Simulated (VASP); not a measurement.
# Si8HO16 (a cell with a defect) in VASP: single point with PBE

Aim: the single point of Si8HO16 (a cell with a defect) with PBE.

Program: VASP 6.6.1. These are calculated values, not measurements. Logs are shortened: lines on timing, memory, paths and dates and some standing lists are left out, and cuts for length are marked.

## 1. The cell of the first run

The cell holds a defect, 25 atoms: a = 8.726 Å, b = 8.726 Å, c = 7.186 Å, α = 65.69°, β = 65.69°, γ = 48.63°.

## 2. Single point, PBE, collinear spin

INCAR

```
SYSTEM = Si8HO16
PREC = Accurate
ENCUT = 520
EDIFF = 1E-6
ISMEAR = -1
SIGMA = 0.01
LREAL = .FALSE.
LASPH = .TRUE.
NELM = 200
ALGO = Normal
ISIF = 2
LWAVE = .FALSE.
LCHARG = .FALSE.
ISPIN = 2
MAGMOM = 0 0 0 0 0 0 0 0 0.02 0 0 0 0 0.02 0.01 0.01 0 0 0 0 0.01 0.01 0 0 0.84
LORBIT = 11
NUPDOWN = 1.0
GGA = PE
NBANDS = 86
GGA_COMPAT = .FALSE.
```

KPOINTS

```
Automatic mesh
0
G
  1 1 1
  0 0 0
```

POSCAR

```
Si8HO16
1.0
    0.0000000000      5.0813926894      7.0944098913
    5.0813926894      0.0000000000      7.0944098913
    5.0813926894      5.0813926894      0.0000000000
Si O H
8 16 1
Direct
    0.2505595497      0.2503192025      0.4539520843
    0.7476956836      0.7505697851      0.9553914907
    0.0801434307      0.6686466052      0.1245538415
    0.5808748272      0.1694635635      0.6227874712
    0.4172549224      0.8313092181      0.3740622626
    0.9182119903      0.3317706632      0.8738283112
   -0.0007948759      0.0002714079      0.2917095691
    0.4990634758      0.5001105839      0.7930490988
    0.0910046970      0.2386373434      0.6693516985
    0.5870210703      0.7367636307      0.1688533897
    0.4849236497      0.3403845347      0.7521797829
    0.9841453153      0.8403118062      0.2528902808
    0.4134687513      0.2628428166      0.4902773412
    0.9094345561      0.7608091748      0.9973340440
    0.2051943593      0.8686588159      0.3855755144
    0.7050381663      0.3706890231      0.8861135686
    0.0126952426      0.1619183010      0.0790933640
    0.5111435428      0.6621737272      0.5798208923
    0.3772590470      0.0453956701      0.3602718943
    0.8766738387      0.5464993317      0.8598478788
    0.2954020207      0.6272050680      0.9657178814
    0.7945843002      0.1300563187      0.4620424475
    0.1191732778      0.4553004181      0.2852735181
    0.6194638997      0.9563184861      0.7847661958
    0.0038251107     -0.0031839626      0.7520205266
```

Potentials or basis: VASP PAW PBE potentials, release 64 (Si, O, H).

Launch:

```sh
> cat potpaw_PBE.64/Si/POTCAR potpaw_PBE.64/O/POTCAR potpaw_PBE.64/H/POTCAR > POTCAR
> mpirun -np 1 vasp_gam > vasp.out
```

OUTCAR:

```text
SYSTEM = Si8HO16
   PREC = Accurate
   ENCUT = 520
   EDIFF = 1E-6
   ISMEAR = -1
   LREAL = .FALSE.
   LASPH = .TRUE.
   NELM = 200
   ISIF = 2
   ISPIN = 2
   LORBIT = 11
   NUPDOWN = 1.0
   GGA = PE

 ion  position               nearest neighbor table
   1  0.251  0.250  0.454-   9 1.62  23 1.62  13 1.62  19 1.62   3 3.12   4 3.12   5 3.13   6 3.14

   2  0.748  0.751  0.955-  14 1.62  20 1.62  10 1.62  24 1.62   6 3.13   5 3.13   4 3.14   3 3.14

   3  0.080  0.669  0.125-  23 1.62  14 1.62  21 1.62  12 1.62   1 3.12   7 3.13   8 3.13   2 3.14
[... 12 lines left out ...]
  10  0.587  0.737  0.169-   2 1.62   5 1.62
  11  0.485  0.340  0.752-   8 1.62   4 1.62
  12  0.984  0.840  0.253-   7 1.62   3 1.62
  13  0.413  0.263  0.490-   1 1.62   4 1.62
  14  0.909  0.761  0.997-   2 1.62   3 1.62
[... 8 lines left out ...]
  23  0.119  0.455  0.285-   3 1.62   1 1.62
  24  0.619  0.956  0.785-   4 1.62   2 1.62
  25  0.004  0.997  0.752-

  LATTYP: Found a body centered tetragonal cell.
 ALAT       =     7.1861744571
 C/A-ratio  =     1.9744608021

  Lattice vectors:

 A1 = (  -5.0813926894,   0.0000000000,   7.0944098913)
 A2 = (   5.0813926894,   0.0000000000,   7.0944098913)
 A3 = (   0.0000000000,   5.0813926894,  -7.0944098913)

Analysis of symmetry for initial positions (statically):
=====================================================================
 Subroutine PRICEL returns:
 Original cell was already a primitive cell.

 Routine SETGRP: Setting up the symmetry group for a
 body centered tetragonal supercell.

 Subroutine GETGRP returns: Found  1 space group operations
 (whereof  1 operations were pure point group operations)
 out of a pool of 16 trial point group operations.

The static configuration has the point symmetry C_1 .

Analysis of symmetry for dynamics (positions and initial velocities):
=====================================================================
 Subroutine PRICEL returns:
 Original cell was already a primitive cell.

 Routine SETGRP: Setting up the symmetry group for a
 body centered tetragonal supercell.

 Subroutine GETGRP returns: Found  1 space group operations
 (whereof  1 operations were pure point group operations)
 out of a pool of 16 trial point group operations.

The dynamic configuration has the point symmetry C_1 .

Analysis of structural, dynamic, and magnetic symmetry:
=====================================================================
 Subroutine PRICEL returns:
 Original cell was already a primitive cell.

 Routine SETGRP: Setting up the symmetry group for a
 body centered tetragonal supercell.

 Subroutine GETGRP returns: Found  1 space group operations
 (whereof  1 operations were pure point group operations)
 out of a pool of 16 trial point group operations.

The overall configuration has the point symmetry C_1 .

 Subroutine INISYM returns: Found  1 space group operations
 (whereof  1 operations are pure point group operations),
 and found     1 'primitive' translations

----------------------------------------------------------------------------------------

                                     Primitive cell

  volume of cell :     366.3632

  direct lattice vectors                    reciprocal lattice vectors
     0.000000000  5.081392689  7.094409891    -0.098398221  0.098398221  0.070478025
     5.081392689  0.000000000  7.094409891     0.098398221 -0.098398221  0.070478025
     5.081392689  5.081392689  0.000000000     0.098398221  0.098398221 -0.070478025

  length of vectors
     8.726465686  8.726465686  7.186174457     0.155985806  0.155985806  0.155985806

  position of ions in fractional coordinates (direct lattice)
     0.250559550  0.250319203  0.453952084
     0.747695684  0.750569785  0.955391491
     0.080143431  0.668646605  0.124553842
     0.580874827  0.169463564  0.622787471
     0.417254922  0.831309218  0.374062263
     0.918211990  0.331770663  0.873828311
[... 17 lines left out ...]
     0.619463900  0.956318486  0.784766196
     0.003825111  0.996816037  0.752020527
[... 57 lines left out ...]
  0.000000  0.000000  0.000000      1.000000
   k-points           NKPTS =      1   k-points in BZ     NKDIM =      1   number of bands    NBANDS=     86
   number of dos      NEDOS =    301   number of ions     NIONS =     25
   total plane-waves  NPLWV = 264600
   dimension x,y,z NGX =    70 NGY =   70 NGZ =   54
   dimension x,y,z NGXF=   140 NGYF=  140 NGZF=  108
   ions per type =               8  16   1
   NGX,Y,Z   is equivalent  to a cutoff of  13.34, 13.34, 12.49 a.u.
   NGXF,Y,Z  is equivalent  to a cutoff of  26.67, 26.67, 24.98 a.u.
 SYSTEM =  Si8HO16
   PREC   = accura    normal or accurate (medium, high low for compatibility)
   ISTART =      0    job   : 0-new  1-cont  2-samecut
   ICHARG =      2    charge: 1-file 2-atom 10-const
   ISPIN  =      2    spin polarized calculation?
   LNONCOLLINEAR =      F non collinear calculations
   LSORBIT =      F    spin-orbit coupling
   LASPH  =      T    aspherical Exc in radial PAW
   ENCUT  =  520.0 eV  38.22 Ry    6.18 a.u.  16.23 16.23 13.36*2*pi/ulx,y,z
   NELM   =    200;   NELMIN=  2; NELMDL= -5     # of ELM steps
   EDIFF  = 0.1E-05   stopping-criterion for ELM
   LREAL  =      F    real-space projection
   EDIFFG = 0.1E-04   stopping-criterion for IOM
   NSW    =      0    number of steps for IOM
   IBRION =     -1    ionic relax: 0-MD 1-quasi-New 2-CG
   NFREE  =      0    steps in history (QN), initial steepest desc. (CG)
   ISIF   =      2    stress and relaxation
   ISYM   =      2    0-nonsym 1-usesym 2-fastsym
   POTIM  = 0.5000    time-step for ionic-motion
   TEBEG  =    0.0;   TEEND  =   0.0 temperature during run
   PSTRESS=    0.0 pullay stress
   NELECT =     129.0000    total number of electrons
   NUPDOWN=       1.0000    fix difference up-down
   EMIN   =  10.00;   EMAX   =-10.00  energy-range for DOS
   EFERMI =   0.00;   METHOD = LEGACY
   ISMEAR =    -1;   SIGMA  =   0.01  broadening in eV -4-tet -1-fermi 0-gaus
   EFERMI_NEDOS =   21; number of points for ismear=-14 and -15
   IALGO  =     38    algorithm
   IMIX   =      4    mixing-type and parameters
     AMIX     =   0.40;   BMIX     =  1.00
     AMIX_MAG =   1.60;   BMIX_MAG =  1.00
  volume/ion in A,a.u.               =      14.65        98.89
  Fermi-wavevector in a.u.,A,eV,Ry     =   1.156026  2.184572 18.182762  1.336395
  Thomas-Fermi vector in A             =   2.292649
   LORBIT       =     11    0 simple, 1 ext, 2 COOP (PROOUT), +10 PAW based schemes
   GGA     = PE    functional components
   LHFCALC =     F    Hartree Fock is set to
   AEXX    =    0.0000 exact exchange contribution
   IVDW    =     0    specifies the selected vdW correction
   LEPSILON=     F    determine dielectric tensor
   LRPA    =     F    only Hartree local field effects (RPA)
 spin polarized calculation
  energy-cutoff  :      520.00
  volume of cell :      366.36
 maximum number of plane-waves:      4932
 NGX is ok and might be reduce to    70

 number of electron     128.9999998 magnetization       1.0000160

 Free energy of the ion-electron system (eV)
  ---------------------------------------------------
  ext. energy  EPLUGINS =         0.00000000
  ---------------------------------------------------
  free energy    TOTEN  =      -190.70010734 eV

  energy without entropy =     -190.70010734  energy(sigma->0) =     -190.70010734

 E-fermi :   0.0987     XC(G=0):  -8.1960

 val. band max:        0.6146699329   @ k =   0.0000   0.0000   0.0000
 cond. band min:       4.5823911988   @ k =   0.0000   0.0000   0.0000
 fundamental gap:      3.9677212659
 Fermi energy:         0.8811397967

 spin component 1

 k-point     1 :       0.0000    0.0000    0.0000
  band No.  band energies     occupation
      1     -19.5573      1.00000
      2     -18.6956      1.00000
      3     -18.6923      1.00000
      4     -18.6737      1.00000
      5     -18.6711      1.00000
      6     -18.6636      1.00000
[... 68 lines left out ...]
     75       9.1649      0.00000
     76       9.1765      0.00000
 Fermi energy:         0.0987276024

 spin component 2

 k-point     1 :       0.0000    0.0000    0.0000
  band No.  band energies     occupation
      1     -19.5507      1.00000
      2     -18.6877      1.00000
      3     -18.6850      1.00000
      4     -18.6649      1.00000
      5     -18.6623      1.00000
      6     -18.6601      1.00000
[... 68 lines left out ...]
     75       9.1708      0.00000
     76       9.2445      0.00000
 [bands above 76 left out]

------------------------ aborting loop because EDIFF is reached ----------------------------------------

  FORCE on cell =-STRESS in cart. coord.  units (eV):
  Direction    XX          YY          ZZ          XY          YZ          ZX
  --------------------------------------------------------------------------------------
  -------------------------------------------------------------------------------------
  Total        1.5853139      1.4816432      2.3698208      0.0035503     -0.1278988      0.0747484
  in kB        6.9328861      6.4795140     10.3636872      0.0155263     -0.5593265      0.3268894
  external PRESSURE =       7.9253624 kB  Pullay stress =       0.0000000 kB

 VOLUME and BASIS-vectors are now :
 -----------------------------------------------------------------------------
  energy-cutoff  :      520.00
  volume of cell :      366.36
      direct lattice vectors                 reciprocal lattice vectors
     0.000000000  5.081392689  7.094409891    -0.098398221  0.098398221  0.070478025
     5.081392689  0.000000000  7.094409891     0.098398221 -0.098398221  0.070478025
     5.081392689  5.081392689  0.000000000     0.098398221  0.098398221 -0.070478025

 POSITION                                       TOTAL-FORCE (eV/Angst)
 -----------------------------------------------------------------------------------
      3.57868      3.57990      3.55344        -0.031966     -0.014561      0.012790
      8.66866      8.65405     10.62931        -0.019741     -0.033866     -0.011630
      4.03056      1.04015      5.31222         0.043486     -0.033032     -0.004775
      4.02574      6.11628      5.32321         0.021078     -0.015360     -0.018007
      6.12497      4.02099      8.85783        -0.044550      0.017046      0.005157
      6.12612      9.10606      8.86789        -0.020990      0.027505      0.004264
[... 17 lines left out ...]
      8.84713      7.13544     11.17925         0.005264      0.019707      0.007679
      8.88653      3.84075      7.09896         0.002801     -0.002944      0.002730
 -----------------------------------------------------------------------------------
    total drift:                                0.000742      0.000381     -0.001682

  FREE ENERGIE OF THE ION-ELECTRON SYSTEM (eV)
  ---------------------------------------------------
  free  energy   TOTEN  =      -190.7001073370 eV

  energy  without entropy=     -190.7001073370  energy(sigma->0) =     -190.70010734

 total charge

# of ion       s       p       d       tot
------------------------------------------
    1        0.637   0.982   0.000   1.619
    2        0.637   0.982   0.000   1.618
    3        0.636   0.980   0.000   1.617
    4        0.636   0.979   0.000   1.615
    5        0.636   0.980   0.000   1.616
    6        0.636   0.981   0.000   1.617
[... 17 lines left out ...]
   24        1.545   3.694   0.000   5.239
   25        0.389   0.001   0.000   0.390
--------------------------------------------------
tot         30.220  66.962   0.000  97.182

 magnetization (x)

# of ion       s       p       d       tot
------------------------------------------
    1        0.001   0.001   0.000   0.001
    2        0.001   0.001   0.000   0.001
    3       -0.000  -0.000   0.000  -0.000
    4        0.000  -0.000   0.000   0.000
    5        0.000  -0.000   0.000   0.000
    6       -0.000  -0.000   0.000  -0.000
[... 17 lines left out ...]
   24        0.000   0.000   0.000   0.000
   25        0.377   0.000   0.000   0.377
--------------------------------------------------
tot          0.393   0.061   0.000   0.454
```

It took 2.6 min on 1 thread of Intel Xeon 8481C, shared host; peak memory 0.76 GiB.

What came out:

```
Free energy                                           : -190.7001 eV
Pressure                                              : 0.8 GPa
Largest force                                         : 0.055 eV/Å
Net moment                                            : 1.00 μB per cell
Site moments                                          : Si +0.00, -0.00 (each value once); O +0.02, +0.00, +0.01 (each value once); H +0.38 μB
Valence electrons inside the program's atomic spheres : Si 1.62, 1.61 (each value once); O 5.25, 5.24 (each value once); H 0.39
```

Forces in eV/Å, atoms in the order of the input:
```
Si  -0.032 -0.015  0.013
Si  -0.020 -0.034 -0.012
Si   0.043 -0.033 -0.005
Si   0.021 -0.015 -0.018
Si  -0.045  0.017  0.005
Si  -0.021  0.028  0.004
Si   0.015  0.017 -0.020
Si   0.018  0.015  0.009
O    0.013  0.012 -0.013
O    0.027  0.009 -0.005
O   -0.022 -0.004  0.000
O   -0.024 -0.013  0.005
O    0.016  0.025 -0.006
O   -0.003  0.013  0.022
O    0.017 -0.017 -0.007
O    0.003 -0.016 -0.016
O   -0.014 -0.031  0.002
O    0.001 -0.010 -0.003
O    0.023 -0.009  0.002
O    0.026 -0.011  0.022
O   -0.038 -0.005  0.010
O   -0.007  0.017  0.016
O   -0.005  0.043 -0.014
O    0.005  0.020  0.008
H    0.003 -0.003  0.003
```

Caveat: the k points lie up to 0.98 Å⁻¹ apart, too coarse for converged energies, forces and pressures; the total moment is fixed, so each spin has its own Fermi level and the state may be an excited one.
